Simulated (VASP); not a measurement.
## Mg2SO: single point with r2SCAN

Crystal: Mg2SO.

```xyz
4
Lattice="1.6700 0.9642 5.4975 -1.6700 0.9642 5.4975 0.0000 -1.9283 5.4975" Properties=species:S:1:pos:R:3 pbc="T T T"
O     1.6700    0.9642    5.4975
S     0.0000    0.0000    8.2462
Mg    0.0000    0.0000    4.3154
Mg    0.0000    0.0000   12.1770
```

| Property | Result |
| --- | --- |
| Program | VASP 6.6.1 |
| Task | single point |
| Functional | r2SCAN |
| Potentials or basis | VASP PAW PBE potentials, release 64 (O, S, Mg) |
| Cutoff | 660 eV |
| k mesh | 2 × 2 × 2 |
| Occupations | gaussian, width 0.01 eV |
| Spin | no spin polarisation |
| Dipole correction | no |
| Further INCAR settings | ALGO = Normal; EDIFF = 1e-06; NBANDS = 16 |

```yaml
Pressure: 3.9 GPa
Largest_force: 0.059 eV/Å
Band_gap_on_the_k_mesh: 1.46 eV
```

Forces in eV/Å, atoms in the order of the input:
```
O    0.000  0.000  0.000
S    0.000  0.000  0.000
Mg   0.000  0.000 -0.059
Mg   0.000  0.000  0.059
```

Stress tensor (GPa, compression positive):
```
 7.93  0.00  0.00
 0.00  7.93  0.00
 0.00  0.00 -4.16
```

Levels at points of the mesh, in eV from the valence-band top:
```csv
k point,band 5,band 6,band 7,band 8,band 9,band 10,band 11,band 12
"(0.00, 0.00, 0.00)",-3.21,-1.76,0.00,0.00,1.46,6.78,8.83,8.83
"(0.50, 0.00, 0.00)",-3.90,-3.70,-3.38,-1.36,4.96,5.89,6.00,7.00
"(0.50, 0.50, 0.00)",-3.75,-3.24,-2.10,-1.23,3.37,4.92,5.31,8.62
"(0.50, 0.50, 0.50)",-3.19,-3.19,-0.06,-0.06,3.47,6.48,7.23,9.05
```

Wall time 2 min on 1 thread of Intel Xeon 8259CL, on a shared host, peak memory 0.39 GiB.

Caveat: the k points lie up to 1.10 Å⁻¹ apart, too coarse for converged energies, forces and pressures; the PAW data sets were made with another functional, which shifts forces and pressure a little.
